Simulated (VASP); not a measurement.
# Ta3H in VASP: a series of runs, part 2 of 2

VASP 6.6.1. Earlier steps stand in the parts before.

## Step 3: Single point, LDA

INCAR reads:

```
SYSTEM = Ta3H
PREC = Accurate
ENCUT = 520
EDIFF = 1E-6
ISMEAR = 0
SIGMA = 0.1
LREAL = .FALSE.
LASPH = .TRUE.
NELM = 100
ALGO = Normal
ISIF = 2
LWAVE = .FALSE.
LCHARG = .FALSE.
LDIPOL = .TRUE.
IDIPOL = 3
DIPOL = 0.5 0.5 0.312
NBANDS = 44
```

KPOINTS reads:

```
Automatic mesh
0
G
  6 6 1
  0 0 0
```

POSCAR reads:

```
Ta3H
1.0
    4.6002247492      0.0000000000      0.0000000000
   -2.3001123746      3.9839114959      0.0000000000
    0.0000000000      0.0000000000     22.4017722044
Ta H
6 2
Direct
    0.6666666667      0.3333333333      0.1785573018
    0.3333333333      0.6666666667      0.2204743848
    0.0000000000      0.0000000000      0.2623914678
    0.6666666667      0.3333333333      0.3016814391
    0.3333333333      0.6666666667      0.3385386112
    0.0000000000      0.0000000000      0.3750494438
    0.0904104196      0.6666666667      0.4094217243
    0.5762562471      0.6666666667      0.4094217243
```

Potentials or basis: VASP PAW LDA potentials, release 64 (Ta_pv, H).

The run is started by

```console
$ cat potpaw_LDA.64/Ta_pv/POTCAR potpaw_LDA.64/H/POTCAR > POTCAR
$ mpirun -np 1 vasp_std > vasp.out
```

OUTCAR:

```text
SYSTEM = Ta3H
   PREC = Accurate
   ENCUT = 520
   EDIFF = 1E-6
   ISMEAR = 0
   LREAL = .FALSE.
   LASPH = .TRUE.
   NELM = 100
   ISIF = 2

 ion  position               nearest neighbor table
   1  0.667  0.333  0.179-   4 2.76   2 2.82   2 2.82   2 2.82   3 3.25   3 3.25   3 3.25
   2  0.333  0.667  0.220-   5 2.64   1 2.82   3 2.82   1 2.82   3 2.82   3 2.82   1 2.82   4 3.22
                             4 3.22   4 3.22
   3  0.000  0.000  0.262-   6 2.52   4 2.80   4 2.80   4 2.80   2 2.82   2 2.82   2 2.82   5 3.16
                             5 3.16   5 3.16   1 3.25   1 3.25   1 3.25
   4  0.667  0.333  0.302-   1 2.76   5 2.78   5 2.78   5 2.78   3 2.80   3 2.80   3 2.80   6 3.12
                             6 3.12   6 3.12   2 3.22   2 3.22   2 3.22
   5  0.333  0.667  0.339-   7 1.94   8 1.94   2 2.64   6 2.78   6 2.78   6 2.78   4 2.78   4 2.78
                             4 2.78   3 3.16   3 3.16   3 3.16
   6  0.000  0.000  0.375-   7 1.94   8 1.94   3 2.52   5 2.78   5 2.78   5 2.78   4 3.12   4 3.12
                             4 3.12
   7  0.090  0.667  0.409-   6 1.94   5 1.94
   8  0.576  0.667  0.409-   6 1.94   5 1.94

  LATTYP: Found a hexagonal cell.
 ALAT       =     4.6002247492
 C/A-ratio  =     4.8697125523

  Lattice vectors:

 A1 = (   4.6002247492,   0.0000000000,   0.0000000000)
 A2 = (  -2.3001123746,   3.9839114959,   0.0000000000)
 A3 = (   0.0000000000,   0.0000000000,  22.4017722044)

Analysis of symmetry for initial positions (statically):
=====================================================================
 Subroutine PRICEL returns:
 Original cell was already a primitive cell.

 Routine SETGRP: Setting up the symmetry group for a
 hexagonal supercell.

 Subroutine GETGRP returns: Found  2 space group operations
 (whereof  2 operations were pure point group operations)
 out of a pool of 24 trial point group operations.

The static configuration has the point symmetry C_1h.

Analysis of symmetry for dynamics (positions and initial velocities):
[... 144 lines left out ...]
  energy-cutoff  :      520.00
  volume of cell :      410.55
 maximum number of plane-waves:     11105
 NGX is ok and might be reduce to    36

 dipolmoment           0.000000      0.000000     -0.011985 electrons x Angstroem

 number of electron      68.0000007 magnetization

 dipolmoment           0.000000      0.000000      0.062982 electrons x Angstroem

 Free energy of the ion-electron system (eV)
  ---------------------------------------------------
  ext. energy  EPLUGINS =         0.00000000
  ---------------------------------------------------
  free energy    TOTEN  =       -77.77817021 eV

  energy without entropy =      -77.73596366  energy(sigma->0) =      -77.75706694

 E-fermi :  -1.3563     XC(G=0):  -4.4221

 val. band max:       -1.3573604265   @ k =   0.3333   0.0000   0.0000
 cond. band min:      -1.3520110365   @ k =  -0.1667   0.5000   0.0000
 fundamental gap:      0.0053493900
 Fermi energy:        -1.3562721248

 k-point     1 :       0.0000    0.0000    0.0000
  band No.  band energies     occupation
      1     -35.8912      2.00000
      2     -35.7848      2.00000
      3     -35.6120      2.00000
      4     -35.5969      2.00000
      5     -35.5204      2.00000
      6     -35.5051      2.00000
[... 600 lines left out ...]
     43       1.0769      0.00000
     44       1.2595      0.00000

------------------------ aborting loop because EDIFF is reached ----------------------------------------

 vacuum level on the upper side and lower side of the slab       (xc-potential included)         0.297        -0.310

  FORCE on cell =-STRESS in cart. coord.  units (eV):
  Direction    XX          YY          ZZ          XY          YZ          ZX
  --------------------------------------------------------------------------------------
  -------------------------------------------------------------------------------------
  Total       -2.4229451     -2.9452971     -0.5803956      0.0000000     -0.5115696      0.0000000
  in kB       -9.4554686    -11.4939309     -2.2649757      0.0000000     -1.9963846      0.0000000
  external PRESSURE =      -7.7381251 kB  Pullay stress =       0.0000000 kB

 VOLUME and BASIS-vectors are now :
 -----------------------------------------------------------------------------
  energy-cutoff  :      520.00
  volume of cell :      410.55
      direct lattice vectors                 reciprocal lattice vectors
     4.600224749  0.000000000  0.000000000     0.217380683  0.125504796  0.000000000
    -2.300112375  3.983911496  0.000000000     0.000000000  0.251009592  0.000000000
     0.000000000  0.000000000 22.401772204     0.000000000  0.000000000  0.044639325

 POSITION                                       TOTAL-FORCE (eV/Angst)
 -----------------------------------------------------------------------------------
      2.30011      1.32797      4.00000         0.000000      0.003593      2.006610
     -0.00000      2.65594      4.93902         0.000000     -0.004907     -0.981216
      0.00000      0.00000      5.87803        -0.000000      0.114305     -2.267174
      2.30011      1.32797      6.75820         0.000000     -0.318145     -0.635080
     -0.00000      2.65594      7.58386         0.000000      0.715791      1.594246
      0.00000      0.00000      8.40177        -0.000000     -0.300043      1.004153
     -1.11750      2.65594      9.17177         0.174950     -0.105297     -0.360769
      1.11750      2.65594      9.17177        -0.174950     -0.105297     -0.360769
 -----------------------------------------------------------------------------------
    total drift:                                0.000000     -0.000005      0.000383

  FREE ENERGIE OF THE ION-ELECTRON SYSTEM (eV)
  ---------------------------------------------------
  free  energy   TOTEN  =       -77.7781702075 eV

  energy  without entropy=      -77.7359636627  energy(sigma->0) =      -77.75706694

 vacuum level on the upper side and lower side of the slab         2.979         2.357
```

stdout:

```text
POSCAR found type information on POSCAR TaH
 POSCAR found :  2 types and       8 ions
 scaLAPACK will be used
 LDA part: xc-table for (Slater(with rela. corr.)+CA(PZ))
 , standard interpolation
 POSCAR, INCAR and KPOINTS ok, starting setup
 FFT: planning ... GRIDC
 FFT: planning ... GRID_SOFT
 FFT: planning ... GRID
 WAVECAR not read
 entering main loop
```

Wall time 5.2 min (1 thread of Intel Xeon 6975P-C (Granite Rapids), shared host); peak memory 0.46 GiB.

What came out:

* Free energy: -77.7782 eV
* Largest force: 2.270 eV/Å
* Band gap on the k mesh: zero (bands 34 and 35 overlap by 0.21 eV)

Forces in eV/Å, atoms in the order of the input:
```
Ta   0.000  0.004  2.007
Ta   0.000 -0.005 -0.981
Ta   0.000  0.114 -2.267
Ta   0.000 -0.318 -0.635
Ta   0.000  0.716  1.594
Ta   0.000 -0.300  1.004
H    0.175 -0.105 -0.361
H   -0.175 -0.105 -0.361
```

Levels at points of the mesh, in eV from the Fermi level:
```csv
k point,band 32,band 33,band 34,band 35,band 36,band 37
"(0.00, 0.00, 0.00)",-0.63,-0.51,-0.40,-0.07,0.14,0.18
"(0.50, 0.00, 0.00)",-0.84,-0.40,-0.16,0.09,0.54,0.72
"(0.00, 0.50, 0.00)",-0.91,-0.79,-0.03,0.08,0.16,0.84
```

Caveat: spin-orbit coupling is left out, which moves the levels of the heavy elements.

The gap in the log of VASP goes by the Fermi energy; the results here count the filled bands.